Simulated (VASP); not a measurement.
A run of VASP 6.6.1 is set up as follows.

The input INCAR:

```
SYSTEM = YbB2
PREC = Accurate
ENCUT = 600
EDIFF = 1E-6
ISMEAR = 0
SIGMA = 0.1
LREAL = .False.
LASPH = .True.
NELM = 60
ALGO = Normal
ISIF = 4
LWAVE = .False.
LCHARG = .False.
GGA = PE
IBRION = 2
NSW = 50
EDIFFG = -0.01
```

KPOINTS

```
Automatic mesh
0
Gamma
  15 15 12
  0 0 0
```

File POSCAR:

```
YbB2
1.0
    3.1333774484      0.0000000000      0.0000000000
   -1.5666887242      2.7135844700      0.0000000000
    0.0000000000      0.0000000000      3.7171439005
Yb B
1 2
Direct
    0.0000000000      0.0000000000      0.0000000000
    0.3333333333      0.6666666667      0.5000000000
    0.6666666667      0.3333333333      0.5000000000
```

Potentials or basis: VASP PAW PBE potentials, release 64 (Yb, B).

Command:

```sh
$ cat potpaw_PBE.64/Yb/POTCAR potpaw_PBE.64/B/POTCAR > POTCAR
$ mpirun -np 1 vasp_std > vasp.out
```

**Question.** Predict the band gap on the k mesh.

**Answer.** Zero (bands 15 and 16 overlap by 1.44 eV).

Final structure:
```
Yb B
1.0
     3.13338    0.00000    0.00000
    -1.56669    2.71358    0.00000
     0.00000    0.00000    3.71714
Yb B
1 2
Direct
  0.00000 0.00000 0.00000
  0.33333 0.66667 0.50000
  0.66667 0.33333 0.50000
```

Caveat: spin-orbit coupling is left out, which moves the levels of the heavy elements. Spin polarisation is off, so any magnetic state and its effect on volume and gap are missing.

Run time: the PBE cell relaxation behind this (3 atoms in its input) took 6.9 min (wall time) on one MPI rank of Intel Xeon 6975P-C (Granite Rapids). The host was shared with other jobs.
